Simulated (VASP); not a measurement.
# PbS (Fm-3m) in VASP: notebook

PbS is run at these levels: r2SCAN; tasks: single point.

All numbers are computed with VASP 6.6.1; they aren't measurements. Logs are shortened: lines on timing, memory, paths and dates and some standing lists are left out, and cuts for length are marked.

## (1) The cell of the first run

It takes space group Fm-3m (No. 225, cubic). The conventional cell has a = 5.975 Å, b = 5.975 Å, c = 5.975 Å, α = 90.00°, β = 90.00°, γ = 90.00°. Pb (site symmetry m-3m) has 6 S at 2.99 Å within 3.9 Å. Within 3.9 Å of S (site symmetry m-3m) lie 6 Pb at 2.99 Å.

## (2) Single point, r2SCAN

POSCAR reads:

```
PbS
1.0
    0.0000000000      2.9876479782      2.9876479782
    2.9876479782      0.0000000000      2.9876479782
    2.9876479782      2.9876479782      0.0000000000
Pb S
1 1
Direct
    0.0000000000      0.0000000000      0.0000000000
    0.5000000000      0.5000000000      0.5000000000
```

INCAR.step1 reads:

```
SYSTEM = PbS
PREC = Accurate ; ENCUT = 550
ISMEAR = 0 ; SIGMA = 0.02
LREAL = .False. ; LASPH = .True.
NELM = 120 ; NBANDS = 17
GGA = PE ; ALGO = Normal
EDIFF = 1E-5 ; LWAVE = .True.
LCHARG = .False. ; GGA_COMPAT = .False.
```

INCAR.step2 reads:

```
SYSTEM = PbS
PREC = Accurate ; ENCUT = 550
EDIFF = 1E-6 ; ISMEAR = 0
SIGMA = 0.02 ; LREAL = .False.
LASPH = .True. ; NELM = 120
ALGO = Normal ; ISIF = 2
LWAVE = .False. ; LCHARG = .False.
METAGGA = R2SCAN ; LMIXTAU = .True.
NBANDS = 17 ; ISTART = 1
GGA_COMPAT = .False.
```

KPOINTS reads:

```
regular mesh
0
Gamma
  8 8 8
  0 0 0
```

Potentials or basis: VASP PAW PBE potentials, release 64 (Pb_d, S).

The run is started by

```
$ cat potpaw_PBE.64/Pb_d/POTCAR potpaw_PBE.64/S/POTCAR > POTCAR
$ cp INCAR.step1 INCAR
$ mpirun -np 1 vasp_std > vasp.out
$ cp INCAR.step2 INCAR
$ mpirun -np 1 vasp_std > vasp.out
```

OUTCAR:

```text
SYSTEM = PbS
   PREC = Accurate
   ENCUT = 550
   EDIFF = 1E-6
   ISMEAR = 0
   LREAL = .False.
   LASPH = .True.
   NELM = 120
   ISIF = 2
   METAGGA = R2SCAN
   ISTART = 1

 ion  position               nearest neighbor table
   1  0.000  0.000  0.000-   2 2.99   2 2.99   2 2.99   2 2.99   2 2.99   2 2.99
   2  0.500  0.500  0.500-   1 2.99   1 2.99   1 2.99   1 2.99   1 2.99   1 2.99

  LATTYP: Found a face centered cubic cell.
 ALAT       =     5.9752959564

  Lattice vectors:

 A1 = (   0.0000000000,   2.9876479782,   2.9876479782)
 A2 = (   2.9876479782,   0.0000000000,   2.9876479782)
 A3 = (   2.9876479782,   2.9876479782,   0.0000000000)

Analysis of symmetry for initial positions (statically):
=====================================================================
 Subroutine PRICEL returns:
 Original cell was already a primitive cell.

 Routine SETGRP: Setting up the symmetry group for a
 face centered cubic supercell.

 Subroutine GETGRP returns: Found 48 space group operations
 (whereof 48 operations were pure point group operations)
 out of a pool of 48 trial point group operations.

The static configuration has the point symmetry O_h .

Analysis of symmetry for dynamics (positions and initial velocities):
=====================================================================
 Subroutine PRICEL returns:
 Original cell was already a primitive cell.

 Routine SETGRP: Setting up the symmetry group for a
 face centered cubic supercell.

 Subroutine GETGRP returns: Found 48 space group operations
 (whereof 48 operations were pure point group operations)
 out of a pool of 48 trial point group operations.

The dynamic configuration has the point symmetry O_h .

 Subroutine INISYM returns: Found 48 space group operations
 (whereof 48 operations are pure point group operations),
 and found     1 'primitive' translations

----------------------------------------------------------------------------------------

                                     Primitive cell

  volume of cell :      53.3357

  direct lattice vectors                    reciprocal lattice vectors
     0.000000000  2.987647978  2.987647978    -0.167355727  0.167355727  0.167355727
     2.987647978  0.000000000  2.987647978     0.167355727 -0.167355727  0.167355727
     2.987647978  2.987647978  0.000000000     0.167355727  0.167355727 -0.167355727

  length of vectors
     4.225172290  4.225172290  4.225172290     0.289868622  0.289868622  0.289868622

  position of ions in fractional coordinates (direct lattice)
     0.000000000  0.000000000  0.000000000
     0.500000000  0.500000000  0.500000000

  ion indices of the primitive-cell ions
   primitive index   ion index
                 1           1
                 2           2

----------------------------------------------------------------------------------------

 KPOINTS: regular mesh

Automatic generation of k-mesh.
 Grid dimensions read from file:
 generate k-points for:    8    8    8

 Generating k-lattice:

  Cartesian coordinates                     Fractional coordinates (reciprocal lattice)
    -0.020919466  0.020919466  0.020919466     0.125000000  0.000000000  0.000000000
     0.020919466 -0.020919466  0.020919466     0.000000000  0.125000000  0.000000000
     0.020919466  0.020919466 -0.020919466     0.000000000  0.000000000  0.125000000

  Length of vectors
     0.036233578  0.036233578  0.036233578

  Shift w.r.t. Gamma in fractional coordinates (k-lattice)
     0.000000000  0.000000000  0.000000000

 Subroutine IBZKPT returns following result:
 ===========================================

 Found     29 irreducible k-points:

 Following reciprocal coordinates:
            Coordinates               Weight
  0.000000  0.000000  0.000000      1.000000
  0.125000  0.000000  0.000000      8.000000
  0.250000  0.000000  0.000000      8.000000
  0.375000  0.000000  0.000000      8.000000
  0.500000  0.000000  0.000000      4.000000
  0.125000  0.125000  0.000000      6.000000
[... 16 lines left out ...]
  0.500000  0.250000  0.125000     48.000000
 -0.375000  0.250000  0.125000     24.000000
 [... further k-points ...]
   k-points           NKPTS =     29   k-points in BZ     NKDIM =     29   number of bands    NBANDS=     17
   number of dos      NEDOS =    301   number of ions     NIONS =      2
   total plane-waves  NPLWV =  32768
   dimension x,y,z NGX =    32 NGY =   32 NGZ =   32
   dimension x,y,z NGXF=    64 NGYF=   64 NGZF=   64
   ions per type =               1   1
   NGX,Y,Z   is equivalent  to a cutoff of  12.59, 12.59, 12.59 a.u.
   NGXF,Y,Z  is equivalent  to a cutoff of  25.18, 25.18, 25.18 a.u.
 SYSTEM =  PbS
   PREC   = accura    normal or accurate (medium, high low for compatibility)
   ISTART =      1    job   : 0-new  1-cont  2-samecut
   ICHARG =      0    charge: 1-file 2-atom 10-const
   ISPIN  =      1    spin polarized calculation?
   LNONCOLLINEAR =      F non collinear calculations
   LSORBIT =      F    spin-orbit coupling
   LASPH  =      T    aspherical Exc in radial PAW
   ENCUT  =  550.0 eV  40.42 Ry    6.36 a.u.   8.08  8.08  8.08*2*pi/ulx,y,z
   NELM   =    120;   NELMIN=  2; NELMDL=  0     # of ELM steps
   EDIFF  = 0.1E-05   stopping-criterion for ELM
   LREAL  =      F    real-space projection
   EDIFFG = 0.1E-04   stopping-criterion for IOM
   NSW    =      0    number of steps for IOM
   IBRION =     -1    ionic relax: 0-MD 1-quasi-New 2-CG
   NFREE  =      0    steps in history (QN), initial steepest desc. (CG)
   ISIF   =      2    stress and relaxation
   ISYM   =      2    0-nonsym 1-usesym 2-fastsym
   POTIM  = 0.5000    time-step for ionic-motion
   TEBEG  =    0.0;   TEEND  =   0.0 temperature during run
   PSTRESS=    0.0 pullay stress
   NELECT =      20.0000    total number of electrons
   NUPDOWN=      -1.0000    fix difference up-down
   EMIN   =  10.00;   EMAX   =-10.00  energy-range for DOS
   EFERMI =   0.00;   METHOD = LEGACY
   ISMEAR =     0;   SIGMA  =   0.02  broadening in eV -4-tet -1-fermi 0-gaus
   EFERMI_NEDOS =   21; number of points for ismear=-14 and -15
   IALGO  =     38    algorithm
   IMIX   =      4    mixing-type and parameters
     AMIX     =   0.40;   BMIX     =  1.00
     AMIX_MAG =   1.60;   BMIX_MAG =  1.00
  volume/ion in A,a.u.               =      26.67       179.96
  Fermi-wavevector in a.u.,A,eV,Ry     =   1.180535  2.230887 18.961924  1.393662
  Thomas-Fermi vector in A             =   2.316825
   LORBIT       =      0    0 simple, 1 ext, 2 COOP (PROOUT), +10 PAW based schemes
   METAGGA = R2SCAN    functional components
   LHFCALC =     F    Hartree Fock is set to
   AEXX    =    0.0000 exact exchange contribution
   IVDW    =     0    specifies the selected vdW correction
   LEPSILON=     F    determine dielectric tensor
   LRPA    =     F    only Hartree local field effects (RPA)
 non-spin polarized calculation
 Gauss-broadening in eV      SIGMA  =   0.02
  energy-cutoff  :      550.00
  volume of cell :       53.34
 maximum number of plane-waves:      1588
   NGX = 17   NGY = 17   NGZ = 17

 number of electron      20.0000001 magnetization

 Free energy of the ion-electron system (eV)
  ---------------------------------------------------
  ext. energy  EPLUGINS =         0.00000000
  ---------------------------------------------------
  free energy    TOTEN  =       -65.61219779 eV

  energy without entropy =      -65.61219779  energy(sigma->0) =      -65.61219779

 E-fermi :   5.5081     XC(G=0): -10.1439

 val. band max:        5.3900922602   @ k =   0.5000   0.0000   0.0000
 cond. band min:       6.0937805593   @ k =   0.5000   0.0000   0.0000
 fundamental gap:      0.7036882991
 Fermi energy:         5.5081228079

 k-point     1 :       0.0000    0.0000    0.0000
  band No.  band energies     occupation
      1     -12.0062      2.00000
      2     -12.0062      2.00000
      3     -12.0062      2.00000
      4     -11.9896      2.00000
      5     -11.9896      2.00000
      6      -8.6000      2.00000
[... 9 lines left out ...]
     16      12.6036      0.00000
     17      14.5277      0.00000

 k-point     2 :       0.1250    0.0000    0.0000
  band No.  band energies     occupation
      1     -12.0056      2.00000
      2     -12.0035      2.00000
      3     -12.0035      2.00000
      4     -11.9907      2.00000
      5     -11.9907      2.00000
      6      -8.4689      2.00000
[... 9 lines left out ...]
     16      12.9761      0.00000
     17      15.7449      0.00000

 k-point     3 :       0.2500    0.0000    0.0000
  band No.  band energies     occupation
      1     -12.0090      2.00000
      2     -12.0090      2.00000
      3     -12.0042      2.00000
      4     -11.9810      2.00000
      5     -11.9810      2.00000
      6      -8.1073      2.00000
[... 9 lines left out ...]
     16      13.8484      0.00000
     17      17.7613      0.00000

 k-point     4 :       0.3750    0.0000    0.0000
  band No.  band energies     occupation
      1     -12.0187      2.00000
      2     -12.0187      2.00000
      3     -12.0033      2.00000
      4     -11.9671      2.00000
      5     -11.9671      2.00000
      6      -7.6455      2.00000
[... 9 lines left out ...]
     16      15.1062      0.00000
     17      17.6776      0.00000
[... 343 lines left out ...]
      1     -12.0379      2.00000
      2     -12.0094      2.00000
      3     -11.9967      2.00000
      4     -11.9798      2.00000
      5     -11.9706      2.00000
      6      -7.7944      2.00000
[... 9 lines left out ...]
     16      15.8000      0.00000
     17      16.0970      0.00000

 k-point    23 :       0.5000    0.2500    0.1250
  band No.  band energies     occupation
      1     -12.0533      2.00000
      2     -12.0047      2.00000
      3     -11.9992      2.00000
      4     -11.9750      2.00000
      5     -11.9646      2.00000
      6      -7.3845      2.00000
[... 9 lines left out ...]
     16      16.1938      0.00000
     17      17.2625      0.00000

 k-point    24 :      -0.3750    0.2500    0.1250
  band No.  band energies     occupation
      1     -12.0590      2.00000
      2     -12.0074      2.00000
      3     -11.9913      2.00000
      4     -11.9797      2.00000
      5     -11.9603      2.00000
      6      -7.1812      2.00000
[... 9 lines left out ...]
     16      16.8495      0.00000
     17      17.1865      0.00000

 [... further k-points ...]
[... 5 lines left out ...]
  --------------------------------------------------------------------------------------
  -------------------------------------------------------------------------------------
  Total       -0.0118519     -0.0118519     -0.0118519      0.0000000      0.0000000      0.0000000
  in kB       -0.3560262     -0.3560262     -0.3560262      0.0000000      0.0000000      0.0000000
  external PRESSURE =      -0.3560262 kB  Pullay stress =       0.0000000 kB

 VOLUME and BASIS-vectors are now :
 -----------------------------------------------------------------------------
  energy-cutoff  :      550.00
  volume of cell :       53.34
      direct lattice vectors                 reciprocal lattice vectors
     0.000000000  2.987647978  2.987647978    -0.167355727  0.167355727  0.167355727
     2.987647978  0.000000000  2.987647978     0.167355727 -0.167355727  0.167355727
     2.987647978  2.987647978  0.000000000     0.167355727  0.167355727 -0.167355727

 POSITION                                       TOTAL-FORCE (eV/Angst)
 -----------------------------------------------------------------------------------
      0.00000      0.00000      0.00000         0.000000      0.000000      0.000000
      2.98765      2.98765      2.98765        -0.000000      0.000000     -0.000000
 -----------------------------------------------------------------------------------
    total drift:                                0.000000     -0.000000     -0.000000

  FREE ENERGIE OF THE ION-ELECTRON SYSTEM (eV)
  ---------------------------------------------------
  free  energy   TOTEN  =       -65.6121977862 eV

  energy  without entropy=      -65.6121977862  energy(sigma->0) =      -65.61219779
```

Wall time 91 s (1 thread of Intel Xeon 8481C, shared host); peak memory 0.2 GiB.

What came out:

```yaml
Free_energy: -65.6122 eV
Pressure: 0.0 GPa
Band_gap_on_the_k_mesh: 0.70 eV
```

Levels at points of the mesh, in eV from the valence-band top:
| k point | band 7 | band 8 | band 9 | band 10 | band 11 | band 12 | band 13 | band 14 |
| --- | --- | --- | --- | --- | --- | --- | --- | --- |
| (0.00, 0.00, 0.00) | -6.13 | -2.20 | -2.20 | -2.20 | 5.51 | 5.51 | 5.51 | 7.21 |
| (0.50, 0.00, 0.00) | -8.96 | -1.81 | -1.81 | 0.00 | 0.70 | 2.25 | 2.25 | 9.16 |
| (0.50, 0.50, 0.00) | -7.31 | -5.17 | -3.44 | -3.44 | 4.26 | 5.95 | 6.02 | 6.02 |

Caveat: the PAW data sets were made with another functional, which shifts forces and pressure a little; spin-orbit coupling is left out, which moves the levels of the heavy elements. A k mesh can miss the band edges.

## (3) Single point, r2SCAN (27.47 Å³/atom)

This run uses another cell than the first one, of 27.47 Å³/atom.

POSCAR reads:

```
PbS
1.0
    0.0000000000      3.0172305752      3.0172305752
    3.0172305752      0.0000000000      3.0172305752
    3.0172305752      3.0172305752      0.0000000000
Pb S
1 1
Direct
    0.0000000000      0.0000000000      0.0000000000
    0.5000000000      0.5000000000      0.5000000000
```

INCAR.step1 reads:

```
PREC = Accurate
ENCUT = 550
ISMEAR = 0
SIGMA = 0.02
LREAL = F
LASPH = T
NELM = 120
NBANDS = 17
GGA = PE
ALGO = Normal
EDIFF = 1E-5
LWAVE = T
LCHARG = F
GGA_COMPAT = F
```

INCAR.step2 reads:

```
PREC = Accurate
ENCUT = 550
EDIFF = 1E-6
ISMEAR = 0
SIGMA = 0.02
LREAL = F
LASPH = T
NELM = 120
ALGO = Normal
ISIF = 2
LWAVE = F
LCHARG = F
METAGGA = R2SCAN
LMIXTAU = T
NBANDS = 17
ISTART = 1
GGA_COMPAT = F
```

KPOINTS reads:

```
regular mesh
0
Gamma
  8 8 8
```

Potentials or basis: VASP PAW PBE potentials, release 64 (Pb_d, S).

The run is started by

```
$ cat potpaw_PBE.64/Pb_d/POTCAR potpaw_PBE.64/S/POTCAR > POTCAR
$ cp INCAR.step1 INCAR
$ mpirun -np 1 vasp_std > vasp.out
$ cp INCAR.step2 INCAR
$ mpirun -np 1 vasp_std > vasp.out
```

Wall time 2.1 min (1 thread of Intel Xeon 8481C, shared host); peak memory 0.22 GiB.

The run converged. Its results:

```
Free energy            : -65.6042 eV
Pressure               : -1.6 GPa
Band gap on the k mesh : 0.81 eV
```

Levels at points of the mesh, in eV from the valence-band top:
| k point | band 6 | band 7 | band 8 | band 9 | band 10 | band 11 | band 12 | band 13 | band 14 | band 15 |
| --- | --- | --- | --- | --- | --- | --- | --- | --- | --- | --- |
| (0.00, 0.00, 0.00) | -13.69 | -6.15 | -2.01 | -2.01 | -2.01 | 5.45 | 5.45 | 5.45 | 7.32 | 7.32 |
| (0.50, 0.00, 0.00) | -12.57 | -8.76 | -1.65 | -1.65 | 0.00 | 0.81 | 2.35 | 2.35 | 9.14 | 10.76 |
| (0.50, 0.50, 0.00) | -12.19 | -7.24 | -4.88 | -3.22 | -3.22 | 4.42 | 5.87 | 5.94 | 5.94 | 11.72 |

Caveat: the PAW data sets were made with another functional, which shifts forces and pressure a little; spin-orbit coupling is left out, which moves the levels of the heavy elements. A k mesh can miss the band edges.
